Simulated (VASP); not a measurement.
# Zr (P6_3/mmc) in VASP: further runs

Zr is run at these levels: PBEsol, BLYP, r2SCAN; tasks: single point.

Everything below comes from runs of VASP 6.6.1. Logs are shortened: lines on timing, memory, paths and dates and some standing lists are left out, and cuts for length are marked.

### Step 1. The cell of the first run

Symmetry: P6_3/mmc, No. 194, hexagonal system. The conventional cell has a = 3.232 Å, b = 3.232 Å, c = 5.147 Å, α = 90.00°, β = 90.00°, γ = 120.00°. Zr (site symmetry -6m2) has 12 Zr at 3.18 to 3.23 Å within 4.2 Å.

### Step 2. Single point, PBEsol

INCAR

```
ALGO = Normal
EDIFF = 1E-6
ENCUT = 500
GGA = PS
GGA_COMPAT = F
ISIF = 2
ISMEAR = -1
LASPH = T
LCHARG = F
LREAL = F
LWAVE = F
NBANDS = 19
NELM = 120
PREC = Accurate
SIGMA = 0.15
```

KPOINTS

```
k-points
0
Gamma
  10 10 6
```

POSCAR

```
Zr
1.0
    3.2320000000      0.0000000000      0.0000000000
   -1.6160000000      2.7989941000      0.0000000000
    0.0000000000      0.0000000000      5.1470000000
Zr
2
Direct
    0.3333333300      0.6666666700      0.2500000000
    0.6666666700      0.3333333300      0.7500000000
```

Potentials or basis: VASP PAW PBE potentials, release 64 (Zr_sv).

On the command line:

```
$ cat potpaw_PBE.64/Zr_sv/POTCAR > POTCAR
$ mpirun -np 1 vasp_std > vasp.out
```

OUTCAR:

```text
EDIFF = 1E-6
   ENCUT = 500
   GGA = PS
   ISIF = 2
   ISMEAR = -1
   LASPH = T
   LREAL = F
   NELM = 120
   PREC = Accurate

 ion  position               nearest neighbor table
   1  0.333  0.667  0.250-   2 3.18   2 3.18   2 3.18   2 3.18   2 3.18   2 3.18
   2  0.667  0.333  0.750-   1 3.18   1 3.18   1 3.18   1 3.18   1 3.18   1 3.18

  LATTYP: Found a hexagonal cell.
 ALAT       =     3.2320000000
 C/A-ratio  =     1.5925123762

  Lattice vectors:

 A1 = (   3.2320000000,   0.0000000000,   0.0000000000)
 A2 = (  -1.6160000000,   2.7989941000,   0.0000000000)
 A3 = (   0.0000000000,   0.0000000000,   5.1470000000)

Analysis of symmetry for initial positions (statically):
=====================================================================
 Subroutine PRICEL returns:
 Original cell was already a primitive cell.

 Routine SETGRP: Setting up the symmetry group for a
 hexagonal supercell.

 Subroutine GETGRP returns: Found 24 space group operations
 (whereof 12 operations were pure point group operations)
 out of a pool of 24 trial point group operations.

The static configuration has the point symmetry D_3d.
 The point group associated with its full space group is D_6h.

Analysis of symmetry for dynamics (positions and initial velocities):
=====================================================================
 Subroutine PRICEL returns:
 Original cell was already a primitive cell.

 Routine SETGRP: Setting up the symmetry group for a
 hexagonal supercell.

 Subroutine GETGRP returns: Found 24 space group operations
 (whereof 12 operations were pure point group operations)
 out of a pool of 24 trial point group operations.

The dynamic configuration has the point symmetry D_3d.
 The point group associated with its full space group is D_6h.

 Subroutine INISYM returns: Found 24 space group operations
 (whereof 12 operations are pure point group operations),
 and found     1 'primitive' translations

----------------------------------------------------------------------------------------

                                     Primitive cell

  volume of cell :      46.5616

  direct lattice vectors                    reciprocal lattice vectors
     3.232000000  0.000000000  0.000000000     0.309405941  0.178635603  0.000000000
    -1.616000000  2.798994100  0.000000000     0.000000000  0.357271207  0.000000000
     0.000000000  0.000000000  5.147000000     0.000000000  0.000000000  0.194287935

  length of vectors
     3.232000000  3.231999996  5.147000000     0.357271206  0.357271207  0.194287935

  position of ions in fractional coordinates (direct lattice)
     0.333333330  0.666666670  0.250000000
     0.666666670  0.333333330  0.750000000

  ion indices of the primitive-cell ions
   primitive index   ion index
                 1           1
                 2           2

----------------------------------------------------------------------------------------

 KPOINTS: k-points

Automatic generation of k-mesh.
 Grid dimensions read from file:
 generate k-points for:   10   10    6

 Generating k-lattice:

  Cartesian coordinates                     Fractional coordinates (reciprocal lattice)
     0.030940594  0.017863560  0.000000000     0.100000000  0.000000000  0.000000000
     0.000000000  0.035727121  0.000000000     0.000000000  0.100000000  0.000000000
     0.000000000  0.000000000  0.032381322     0.000000000  0.000000000  0.166666667

  Length of vectors
     0.035727121  0.035727121  0.032381322

  Shift w.r.t. Gamma in fractional coordinates (k-lattice)
     0.000000000  0.000000000  0.000000000

 Subroutine IBZKPT returns following result:
 ===========================================

 Found     56 irreducible k-points:

 Following reciprocal coordinates:
            Coordinates               Weight
  0.000000  0.000000  0.000000      1.000000
  0.100000  0.000000  0.000000      6.000000
  0.200000  0.000000  0.000000      6.000000
  0.300000  0.000000  0.000000      6.000000
  0.400000  0.000000  0.000000      6.000000
  0.500000  0.000000  0.000000      3.000000
[... 16 lines left out ...]
  0.300000  0.100000  0.166667     24.000000
  0.400000  0.100000  0.166667     24.000000
 [... further k-points ...]
   k-points           NKPTS =     56   k-points in BZ     NKDIM =     56   number of bands    NBANDS=     19
   number of dos      NEDOS =    301   number of ions     NIONS =      2
   total plane-waves  NPLWV =  23040
   dimension x,y,z NGX =    24 NGY =   24 NGZ =   40
   dimension x,y,z NGXF=    48 NGYF=   48 NGZF=   80
   ions per type =               2
   NGX,Y,Z   is equivalent  to a cutoff of  12.34, 12.34, 12.92 a.u.
   NGXF,Y,Z  is equivalent  to a cutoff of  24.69, 24.69, 25.84 a.u.
 SYSTEM =  unknown system
   PREC   = accura    normal or accurate (medium, high low for compatibility)
   ISTART =      0    job   : 0-new  1-cont  2-samecut
   ICHARG =      2    charge: 1-file 2-atom 10-const
   ISPIN  =      1    spin polarized calculation?
   LNONCOLLINEAR =      F non collinear calculations
   LSORBIT =      F    spin-orbit coupling
   LASPH  =      T    aspherical Exc in radial PAW
   ENCUT  =  500.0 eV  36.75 Ry    6.06 a.u.   5.89  5.89  9.38*2*pi/ulx,y,z
   NELM   =    120;   NELMIN=  2; NELMDL= -5     # of ELM steps
   EDIFF  = 0.1E-05   stopping-criterion for ELM
   LREAL  =      F    real-space projection
   EDIFFG = 0.1E-04   stopping-criterion for IOM
   NSW    =      0    number of steps for IOM
   IBRION =     -1    ionic relax: 0-MD 1-quasi-New 2-CG
   NFREE  =      0    steps in history (QN), initial steepest desc. (CG)
   ISIF   =      2    stress and relaxation
   ISYM   =      2    0-nonsym 1-usesym 2-fastsym
   POTIM  = 0.5000    time-step for ionic-motion
   TEBEG  =    0.0;   TEEND  =   0.0 temperature during run
   PSTRESS=    0.0 pullay stress
   NELECT =      24.0000    total number of electrons
   NUPDOWN=      -1.0000    fix difference up-down
   EMIN   =  10.00;   EMAX   =-10.00  energy-range for DOS
   EFERMI =   0.00;   METHOD = LEGACY
   ISMEAR =    -1;   SIGMA  =   0.15  broadening in eV -4-tet -1-fermi 0-gaus
   EFERMI_NEDOS =   21; number of points for ismear=-14 and -15
   IALGO  =     38    algorithm
   IMIX   =      4    mixing-type and parameters
     AMIX     =   0.40;   BMIX     =  1.00
     AMIX_MAG =   1.60;   BMIX_MAG =  1.00
  volume/ion in A,a.u.               =      23.28       157.11
  Fermi-wavevector in a.u.,A,eV,Ry     =   1.312611  2.480475 23.442130  1.722948
  Thomas-Fermi vector in A             =   2.442991
   LORBIT       =      0    0 simple, 1 ext, 2 COOP (PROOUT), +10 PAW based schemes
   GGA     = PS    functional components
   LHFCALC =     F    Hartree Fock is set to
   AEXX    =    0.0000 exact exchange contribution
   IVDW    =     0    specifies the selected vdW correction
   LEPSILON=     F    determine dielectric tensor
   LRPA    =     F    only Hartree local field effects (RPA)
 non-spin polarized calculation
  energy-cutoff  :      500.00
  volume of cell :       46.56
 maximum number of plane-waves:      1198
 NGX is ok and might be reduce to    24

 number of electron      24.0000000 magnetization

 Free energy of the ion-electron system (eV)
  ---------------------------------------------------
  ext. energy  EPLUGINS =         0.00000000
  ---------------------------------------------------
  free energy    TOTEN  =       -18.22567721 eV

  energy without entropy =      -18.05701269  energy(sigma->0) =      -18.14134495

 E-fermi :   8.8121     XC(G=0): -11.2014

 val. band max:        8.8025296215   @ k =   0.1000   0.1000   0.3333
 cond. band min:       8.8161694975   @ k =   0.3000   0.3000   0.5000
 fundamental gap:      0.0136398760
 Fermi energy:         8.8120774860

 k-point     1 :       0.0000    0.0000    0.0000
  band No.  band energies     occupation
      1     -39.8611      2.00000
      2     -39.7049      2.00000
      3     -18.4098      2.00000
      4     -17.5411      2.00000
      5     -17.5411      2.00000
      6     -17.3979      2.00000
[... 11 lines left out ...]
     18      11.0009      0.00000
     19      13.3170      0.00000

 k-point     2 :       0.1000    0.0000    0.0000
  band No.  band energies     occupation
      1     -39.8497      2.00000
      2     -39.7002      2.00000
      3     -18.3791      2.00000
      4     -17.6086      2.00000
      5     -17.5632      2.00000
      6     -17.4678      2.00000
[... 11 lines left out ...]
     18      10.7666      0.00000
     19      13.4891      0.00000

 k-point     3 :       0.2000    0.0000    0.0000
  band No.  band energies     occupation
      1     -39.8190      2.00000
      2     -39.6888      2.00000
      3     -18.2929      2.00000
      4     -17.7851      2.00000
      5     -17.6440      2.00000
      6     -17.6184      2.00000
[... 11 lines left out ...]
     18      11.3571      0.00000
     19      13.8004      0.00000

 k-point     4 :       0.3000    0.0000    0.0000
  band No.  band energies     occupation
      1     -39.7783      2.00000
      2     -39.6771      2.00000
      3     -18.1690      2.00000
      4     -18.0022      2.00000
      5     -17.8500      2.00000
      6     -17.6829      2.00000
[... 11 lines left out ...]
     18      12.3921      0.00000
     19      14.0360      0.00000

 k-point     5 :       0.4000    0.0000    0.0000
  band No.  band energies     occupation
      1     -39.7407      2.00000
      2     -39.6720      2.00000
      3     -18.1762      2.00000
      4     -18.0395      2.00000
      5     -18.0088      2.00000
      6     -17.7331      2.00000
[... 11 lines left out ...]
     18      13.5166      0.00000
     19      14.1571      0.00000

 k-point     6 :       0.5000    0.0000    0.0000
  band No.  band energies     occupation
      1     -39.7237      2.00000
      2     -39.6727      2.00000
      3     -18.2421      2.00000
      4     -18.0680      2.00000
      5     -17.9724      2.00000
      6     -17.7518      2.00000
[... 11 lines left out ...]
     18      14.1918      0.00000
     19      15.1522      0.00000

 k-point     7 :       0.1000    0.1000    0.0000
  band No.  band energies     occupation
      1     -39.8287      2.00000
      2     -39.6921      2.00000
      3     -18.3206      2.00000
      4     -17.7133      2.00000
      5     -17.6510      2.00000
      6     -17.5470      2.00000
[... 11 lines left out ...]
     18      11.2195      0.00000
     19      13.6546      0.00000

 k-point     8 :       0.2000    0.1000    0.0000
  band No.  band energies     occupation
      1     -39.7928      2.00000
      2     -39.6807      2.00000
      3     -18.2149      2.00000
      4     -17.8938      2.00000
      5     -17.8097      2.00000
      6     -17.6399      2.00000
[... 256 lines left out ...]
 k-point    20 :       0.5000    0.0000    0.1667
  band No.  band energies     occupation
      1     -39.7203      2.00000
      2     -39.6761      2.00000
      3     -18.2880      2.00000
      4     -18.1248      2.00000
      5     -17.8906      2.00000
      6     -17.7358      2.00000
[... 11 lines left out ...]
     18      14.1637      0.00000
     19      14.7123      0.00000

 k-point    21 :       0.1000    0.1000    0.1667
  band No.  band energies     occupation
      1     -39.8197      2.00000
      2     -39.7014      2.00000
      3     -18.2740      2.00000
      4     -17.6944      2.00000
      5     -17.6675      2.00000
      6     -17.5749      2.00000
[... 11 lines left out ...]
     18      11.4017      0.00000
     19      13.6162      0.00000

 k-point    22 :       0.2000    0.1000    0.1667
  band No.  band energies     occupation
      1     -39.7854      2.00000
      2     -39.6883      2.00000
      3     -18.2022      2.00000
      4     -17.8721      2.00000
      5     -17.8197      2.00000
      6     -17.6509      2.00000
[... 11 lines left out ...]
     18      12.1856      0.00000
     19      13.7383      0.00000

 k-point    23 :       0.3000    0.1000    0.1667
  band No.  band energies     occupation
      1     -39.7478      2.00000
      2     -39.6782      2.00000
      3     -18.1843      2.00000
      4     -18.0258      2.00000
      5     -17.9151      2.00000
      6     -17.7252      2.00000
[... 11 lines left out ...]
     18      13.0938      0.00000
     19      14.0215      0.00000

 k-point    24 :       0.4000    0.1000    0.1667
  band No.  band energies     occupation
      1     -39.7205      2.00000
      2     -39.6759      2.00000
      3     -18.2528      2.00000
      4     -18.0978      2.00000
      5     -17.8997      2.00000
      6     -17.7576      2.00000
[... 11 lines left out ...]
     18      13.8284      0.00000
     19      14.7300      0.00000

 [... further k-points ...]

------------------------ aborting loop because EDIFF is reached ----------------------------------------

  FORCE on cell =-STRESS in cart. coord.  units (eV):
  Direction    XX          YY          ZZ          XY          YZ          ZX
  --------------------------------------------------------------------------------------
  -------------------------------------------------------------------------------------
  Total       -0.9643287     -0.9643287     -0.7110693      0.0000000      0.0000000      0.0000000
  in kB      -33.1824288    -33.1824286    -24.4678055      0.0000000      0.0000000      0.0000000
  external PRESSURE =     -30.2775543 kB  Pullay stress =       0.0000000 kB

 VOLUME and BASIS-vectors are now :
 -----------------------------------------------------------------------------
  energy-cutoff  :      500.00
  volume of cell :       46.56
      direct lattice vectors                 reciprocal lattice vectors
     3.232000000  0.000000000  0.000000000     0.309405941  0.178635603  0.000000000
    -1.616000000  2.798994100  0.000000000     0.000000000  0.357271207  0.000000000
     0.000000000  0.000000000  5.147000000     0.000000000  0.000000000  0.194287935

 POSITION                                       TOTAL-FORCE (eV/Angst)
 -----------------------------------------------------------------------------------
     -0.00000      1.86600      1.28675        -0.000000      0.000000      0.000000
      1.61600      0.93300      3.86025         0.000000      0.000000      0.000000
 -----------------------------------------------------------------------------------
    total drift:                               -0.000010      0.000006     -0.000000

  FREE ENERGIE OF THE ION-ELECTRON SYSTEM (eV)
  ---------------------------------------------------
  free  energy   TOTEN  =       -18.2256772137 eV

  energy  without entropy=      -18.0570126946  energy(sigma->0) =      -18.14134495
```

It took 29 s on 1 thread of Intel Xeon 8481C, shared host; peak memory 0.18 GiB.

Results:

```yaml
Free_energy: -18.2257 eV
Pressure: -3.0 GPa
Band_gap_on_the_k_mesh: zero (bands 12 and 13 overlap by 1.05 eV)
```

Caveat: the cell stands under tension; the PAW data sets were made with another functional, which shifts forces and pressure a little.

### Step 3. Single point, BLYP

INCAR

```
  PREC = Accurate
  ENCUT = 500
  EDIFF = 1E-6
  ISMEAR = -1
  SIGMA = 0.15
  LREAL = F
  LASPH = T
  NELM = 120
  ALGO = Normal
  ISIF = 2
  LWAVE = F
  LCHARG = T
  GGA = B5
  ALDAX = 1.0
  AGGAX = 1.0
  AGGAC = 1.0
  ALDAC = 0.0
  LELF = T
  LVHAR = T
  NBANDS = 19
  GGA_COMPAT = F
```

KPOINTS

```
Automatic mesh
0
Gamma
  10 10 6
```

POSCAR is that of step 2.

Potentials or basis: VASP PAW PBE potentials, release 64 (Zr_sv).

On the command line:

```
$ cat potpaw_PBE.64/Zr_sv/POTCAR > POTCAR
$ mpirun -np 1 vasp_std > vasp.out
```

Wall time 36 s (1 thread of Intel Xeon 8481C, shared host); peak memory 0.18 GiB.

The run converged. Its results:

```yaml
Free_energy: -14.7182 eV
Pressure: 3.9 GPa
Band_gap_on_the_k_mesh: zero (bands 12 and 13 overlap by 1.00 eV)
```

Stress tensor (GPa, compression positive):
```
3.46 0.00 0.00
0.00 3.46 0.00
0.00 0.00 4.74
```

Levels at points of the mesh, in eV from the Fermi level:
```csv
k point,band 10,band 11,band 12,band 13,band 14,band 15
"(0.00, 0.00, 0.00)",-2.95,0.85,0.85,1.00,1.43,1.52
"(0.50, 0.00, 0.00)",-2.41,-2.06,-0.03,0.54,0.84,1.49
"(0.00, 0.00, 0.50)",-3.76,0.10,0.10,0.75,0.75,0.75
"(0.50, 0.00, 0.50)",-2.76,-1.03,-1.03,1.82,1.82,2.20
```

Caveat: the cell stands under pressure; the PAW data sets were made with another functional, which shifts forces and pressure a little.

### Step 4. Single point, r2SCAN

POSCAR is that of step 3.

INCAR.step1

```
SYSTEM = Zr
ALGO = Normal
EDIFF = 1E-5
ENCUT = 550
GGA = PE
GGA_COMPAT = .FALSE.
ISMEAR = -1
LASPH = .TRUE.
LCHARG = .FALSE.
LREAL = .FALSE.
LWAVE = .TRUE.
NBANDS = 19
NELM = 120
PREC = Accurate
SIGMA = 0.15
```

INCAR.step2

```
SYSTEM = Zr
ALGO = Normal
EDIFF = 1E-6
ENCUT = 550
GGA_COMPAT = .FALSE.
ISIF = 2
ISMEAR = -1
ISTART = 1
LASPH = .TRUE.
LCHARG = .FALSE.
LMIXTAU = .TRUE.
LREAL = .FALSE.
LWAVE = .FALSE.
METAGGA = R2SCAN
NBANDS = 19
NELM = 120
PREC = Accurate
SIGMA = 0.15
```

KPOINTS

```
k-points
0
G
  10 10 6
  0 0 0
```

On the command line:

```
$ cat potpaw_PBE.64/Zr_sv/POTCAR > POTCAR
$ cp INCAR.step1 INCAR
$ mpirun -np 1 vasp_std > vasp.out
$ cp INCAR.step2 INCAR
$ mpirun -np 1 vasp_std > vasp.out
```

Wall time 3.3 min (1 thread of Intel Xeon 8481C, shared host); peak memory 0.2 GiB.

The run converged. Its results:

```
Free energy            : -45.5649 eV
Pressure               : 1.0 GPa
Band gap on the k mesh : zero (bands 12 and 13 overlap by 1.15 eV)
```

Levels at points of the mesh, in eV from the Fermi level:
```tsv
k point	band 10	band 11	band 12	band 13	band 14	band 15
(0.00, 0.00, 0.00)	-3.16	1.02	1.02	1.08	1.19	1.77
(0.50, 0.00, 0.00)	-2.61	-2.21	-0.32	0.74	0.90	1.64
(0.00, 0.00, 0.50)	-4.17	0.07	0.07	0.94	0.94	0.94
(0.50, 0.00, 0.50)	-2.96	-1.04	-1.04	1.63	1.63	2.47
```

Caveat: the PAW data sets were made with another functional, which shifts forces and pressure a little.

### Step 5. Overview

```tsv
level	cutoff (eV)	gap on the mesh (eV)	pressure (GPa)
PBEsol	500	none	-3.0
BLYP	500	none	3.9
r2SCAN	550	none	1.0
```

Alike in all rows: task single point; potentials or basis VASP PAW PBE potentials, release 64 (Zr_sv); no spin polarisation; cell as given; k mesh 10 × 10 × 6; smearing fermi-dirac 0.15 eV.

The pressure there spans -3.0 GPa (PBEsol) to 3.9 GPa (BLYP); a positive pressure means that this level wants a larger cell, a negative one a smaller.

Caveats: the PAW data sets were made with another functional, which shifts forces and pressure a little; the cell stands under tension (at least some runs); the cell stands under pressure (at least some runs).

Total energies depend on the potentials used, so only differences within one code and one set of settings carry meaning.

The gap in the log of VASP goes by the Fermi energy; the results here count the filled bands.